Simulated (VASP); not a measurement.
Input of a VASP 6.6.1 run:

The input INCAR:

```
SYSTEM = AlN
ALGO = Normal ; EDIFF = 1E-6
ENCUT = 600 ; GGA = CA
GGA_COMPAT = .False. ; ISIF = 2
ISMEAR = 0 ; LASPH = .True.
LCHARG = .False. ; LREAL = .False.
LWAVE = .False. ; NBANDS = 11
NELM = 120 ; PREC = Accurate
SIGMA = 0.1
```

Contents of KPOINTS:

```
k-points
0
Gamma
  8 8 8
  0 0 0
```

File POSCAR:

```
AlN
1.0
    0.0000000000      2.1839935596      2.1839935596
    2.1839935596      0.0000000000      2.1839935596
    2.1839935596      2.1839935596      0.0000000000
Al N
1 1
Direct
    0.0000000000      0.0000000000      0.0000000000
    0.7500000000      0.7500000000      0.7500000000
```

Potentials or basis: VASP PAW LDA potentials, release 64 (Al, N).

Run with:

```bash
$ cat potpaw_LDA.64/Al/POTCAR potpaw_LDA.64/N/POTCAR > POTCAR
$ mpirun -np 1 vasp_std > vasp.out
```

What does it give for the pressure?

-3.1 GPa.

What does it give for the band gap on the k mesh?

3.22 eV (least direct gap 4.23 eV).

Caveat: the cell stands under tension. A k mesh can miss the band edges.

Timing: the LDA single point behind this (2 atoms in its input) took 4.8 s (wall time) on one MPI rank of Intel Xeon 8481C. The host was shared, so the time is rough.
